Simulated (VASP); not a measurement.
# ZrO2 in VASP: single point with PBEsol

Aim: the single point of ZrO2 with PBEsol.

All numbers are computed with VASP 6.6.1; they aren't measurements. Logs are shortened: lines on timing, memory, paths and dates and some standing lists are left out, and cuts for length are marked.

### Step 1. The cell of the first run

The cell holds a slab with vacuum, 15 atoms: a = 3.581 Å, b = 3.581 Å, c = 27.158 Å, α = 90.00°, β = 90.00°, γ = 120.00°.

### Step 2. Single point, PBEsol

INCAR reads:

```
  PREC = Accurate
  ENCUT = 520
  EDIFF = 1E-6
  ISMEAR = 0
  SIGMA = 0.03
  LREAL = False
  LASPH = True
  NELM = 120
  ALGO = Normal
  ISIF = 2
  LWAVE = False
  LCHARG = False
  LDIPOL = True
  IDIPOL = 3
  DIPOL = 0.5 0.5 0.500
  GGA = PS
  NBANDS = 73
  GGA_COMPAT = False
  NELMDL = -8
```

KPOINTS reads:

```
regular mesh
0
Gamma
  9 9 1
```

POSCAR reads:

```
ZrO2
1.0
    3.5810392608      0.0000000000      0.0000000000
   -1.7905196304      3.1012709718      0.0000000000
    0.0000000000      0.0000000000     27.1575321349
O Zr
10 5
Direct
    1.0000000000      0.0000000000      0.2573910014
    0.3333333333      0.6666666667      0.3131637550
    0.6666666667      0.3333333333      0.3648058784
    1.0000000000      1.0000000000      0.4189219751
    0.3333333333      0.6666666667      0.4731476171
    0.6666666667      0.3333333333      0.5268523838
    1.0000000000      0.0000000000      0.5810780261
    0.3333333333      0.6666666667      0.6351941227
    0.6666666667      0.3333333333      0.6868362478
    1.0000000000      0.0000000000      0.7426089970
    0.6666666667      0.3333333333      0.2862624453
    0.3333333333      0.6666666667      0.3920247392
    0.0000000000      0.0000000000      0.4999999997
    0.6666666667      0.3333333333      0.6079752589
    0.3333333333      0.6666666667      0.7137375524
```

Potentials or basis: VASP PAW PBE potentials, release 64 (O, Zr_sv).

Command:

```bash
$ cat potpaw_PBE.64/O/POTCAR potpaw_PBE.64/Zr_sv/POTCAR > POTCAR
$ mpirun -np 1 vasp_std > vasp.out
```

OUTCAR:

```text
PREC = Accurate
   ENCUT = 520
   EDIFF = 1E-6
   ISMEAR = 0
   LREAL = False
   LASPH = True
   NELM = 120
   ISIF = 2
   GGA = PS
   NELMDL = -8

 ion  position               nearest neighbor table
   1  0.000  0.000  0.257-  11 2.21  11 2.21  11 2.21
   2  0.333  0.667  0.313-  12 2.14  11 2.19  11 2.19  11 2.19
   3  0.667  0.333  0.365-  11 2.13  12 2.20  12 2.20  12 2.20
   4  0.000  0.000  0.419-  12 2.19  12 2.19  12 2.19  13 2.20
   5  0.333  0.667  0.473-  13 2.19  13 2.19  13 2.19  12 2.20
   6  0.667  0.333  0.527-  13 2.19  13 2.19  13 2.19  14 2.20
   7  0.000  0.000  0.581-  14 2.19  14 2.19  14 2.19  13 2.20
   8  0.333  0.667  0.635-  15 2.13  14 2.20  14 2.20  14 2.20
   9  0.667  0.333  0.687-  14 2.14  15 2.19  15 2.19  15 2.19
  10  0.000  0.000  0.743-  15 2.21  15 2.21  15 2.21
  11  0.667  0.333  0.286-   3 2.13   2 2.19   2 2.19   2 2.19   1 2.21   1 2.21   1 2.21  12 3.54
                            12 3.54  12 3.54
  12  0.333  0.667  0.392-   2 2.14   4 2.19   4 2.19   4 2.19   3 2.20   3 2.20   3 2.20   5 2.20
                            11 3.54  11 3.54  11 3.54  13 3.59  13 3.59  13 3.59
  13  0.000  0.000  0.500-   5 2.19   5 2.19   5 2.19   6 2.19   6 2.19   6 2.19   4 2.20   7 2.20
                            14 3.59  14 3.59  14 3.59  12 3.59  12 3.59  12 3.59
  14  0.667  0.333  0.608-   9 2.14   7 2.19   7 2.19   7 2.19   8 2.20   8 2.20   8 2.20   6 2.20
                            15 3.54  15 3.54  15 3.54  13 3.59  13 3.59  13 3.59
  15  0.333  0.667  0.714-   8 2.13   9 2.19   9 2.19   9 2.19  10 2.21  10 2.21  10 2.21  14 3.54
                            14 3.54  14 3.54

  LATTYP: Found a hexagonal cell.
 ALAT       =     3.5810392608
 C/A-ratio  =     7.5837013104

  Lattice vectors:

 A1 = (   3.5810392608,   0.0000000000,   0.0000000000)
 A2 = (  -1.7905196304,   3.1012709718,   0.0000000000)
 A3 = (   0.0000000000,   0.0000000000,  27.1575321349)

Analysis of symmetry for initial positions (statically):
=====================================================================
 Subroutine PRICEL returns:
 Original cell was already a primitive cell.

 Routine SETGRP: Setting up the symmetry group for a
 hexagonal supercell.

 Subroutine GETGRP returns: Found 12 space group operations
 (whereof 12 operations were pure point group operations)
 out of a pool of 24 trial point group operations.

The static configuration has the point symmetry D_3d.

Analysis of symmetry for dynamics (positions and initial velocities):
=====================================================================
 Subroutine PRICEL returns:
[... 147 lines left out ...]
   GGA     = PS    functional components
   LHFCALC =     F    Hartree Fock is set to
   AEXX    =    0.0000 exact exchange contribution
   IVDW    =     0    specifies the selected vdW correction
   LEPSILON=     F    determine dielectric tensor
   LRPA    =     F    only Hartree local field effects (RPA)
 non-spin polarized calculation
 Gauss-broadening in eV      SIGMA  =   0.03
  energy-cutoff  :      520.00
  volume of cell :      301.61
 maximum number of plane-waves:      8225
 NGX is ok and might be reduce to    28
   NGX = 13   NGY = 13   NGZ =101

 number of electron     120.0000012 magnetization

 dipolmoment           0.000000      0.000000      0.000001 electrons x Angstroem

 Free energy of the ion-electron system (eV)
  ---------------------------------------------------
  ext. energy  EPLUGINS =         0.00000000
  ---------------------------------------------------
  free energy    TOTEN  =      -148.25766120 eV

  energy without entropy =     -148.25766120  energy(sigma->0) =     -148.25766120

 E-fermi :   0.7680     XC(G=0):  -7.0537

 val. band max:        0.6313840992   @ k =   0.4444   0.0000   0.0000
 cond. band min:       4.1508149451   @ k =   0.0000   0.0000   0.0000
 fundamental gap:      3.5194308459
 Fermi energy:         0.7680203699

 k-point     1 :       0.0000    0.0000    0.0000
  band No.  band energies     occupation
      1     -47.1861      2.00000
      2     -47.1599      2.00000
      3     -47.1479      2.00000
      4     -47.0549      2.00000
      5     -47.0549      2.00000
      6     -25.7592      2.00000
[... 889 lines left out ...]
     71       6.2235      0.00000
     72       6.2235      0.00000
 [bands above 72 left out]

------------------------ aborting loop because EDIFF is reached ----------------------------------------

 vacuum level on the upper side and lower side of the slab       (xc-potential included)        -0.108        -0.108

  FORCE on cell =-STRESS in cart. coord.  units (eV):
  Direction    XX          YY          ZZ          XY          YZ          ZX
  --------------------------------------------------------------------------------------
  -------------------------------------------------------------------------------------
  Total       -6.8568705     -6.8568705      0.3561492      0.0000000     -0.0000000      0.0000000
  in kB      -36.4248216    -36.4248216      1.8919232      0.0000000     -0.0000000      0.0000000
  external PRESSURE =     -23.6525734 kB  Pullay stress =       0.0000000 kB

 VOLUME and BASIS-vectors are now :
 -----------------------------------------------------------------------------
  energy-cutoff  :      520.00
  volume of cell :      301.61
      direct lattice vectors                 reciprocal lattice vectors
     3.581039261  0.000000000  0.000000000     0.279248544  0.161224222  0.000000000
    -1.790519630  3.101270972  0.000000000     0.000000000  0.322448444  0.000000000
     0.000000000  0.000000000 27.157532135     0.000000000  0.000000000  0.036822197

 POSITION                                       TOTAL-FORCE (eV/Angst)
 -----------------------------------------------------------------------------------
      0.00000      0.00000      6.99010        -0.000000      0.000000     -0.015275
     -0.00000      2.06751      8.50475        -0.000000      0.000000     -0.010532
      1.79052      1.03376      9.90723        -0.000000      0.000000      0.010136
      0.00000      0.00000     11.37689         0.000000     -0.000000      0.000604
     -0.00000      2.06751     12.84952         0.000000     -0.000000     -0.002008
      1.79052      1.03376     14.30801        -0.000000      0.000000      0.002008
      0.00000      0.00000     15.78065        -0.000000      0.000000     -0.000604
     -0.00000      2.06751     17.25030         0.000000      0.000000     -0.010136
      1.79052      1.03376     18.65278         0.000000     -0.000000      0.010532
      0.00000      0.00000     20.16743         0.000000      0.000000      0.015275
      1.79052      1.03376      7.77418         0.000000      0.000000     -0.036936
     -0.00000      2.06751     10.64642         0.000000      0.000000      0.006534
      0.00000      0.00000     13.57877         0.000000      0.000000     -0.000000
      1.79052      1.03376     16.51111        -0.000000     -0.000000     -0.006534
     -0.00000      2.06751     19.38335         0.000000     -0.000000      0.036936
 -----------------------------------------------------------------------------------
    total drift:                               -0.000000      0.000000      0.000164

  FREE ENERGIE OF THE ION-ELECTRON SYSTEM (eV)
  ---------------------------------------------------
  free  energy   TOTEN  =      -148.2576612035 eV

  energy  without entropy=     -148.2576612035  energy(sigma->0) =     -148.25766120

 vacuum level on the upper side and lower side of the slab         7.471         7.471
```

Run time: 13 min. Hardware: 1 thread of Oxide Virtual Turin-like, shared host; peak memory 0.47 GiB.

What came out:

```yaml
Free_energy: -148.2577 eV
Largest_force: 0.037 eV/Å
Band_gap_on_the_k_mesh: 3.52 eV (least direct gap 3.85 eV)
```

Forces in eV/Å, atoms in the order of the input:
```
O    0.000  0.000 -0.015
O    0.000  0.000 -0.011
O    0.000  0.000  0.010
O    0.000  0.000  0.001
O    0.000  0.000 -0.002
O    0.000  0.000  0.002
O    0.000  0.000 -0.001
O    0.000  0.000 -0.010
O    0.000  0.000  0.011
O    0.000  0.000  0.015
Zr   0.000  0.000 -0.037
Zr   0.000  0.000  0.007
Zr   0.000  0.000  0.000
Zr   0.000  0.000 -0.007
Zr   0.000  0.000  0.037
```

Caveat: the PAW data sets were made with another functional, which shifts forces and pressure a little.
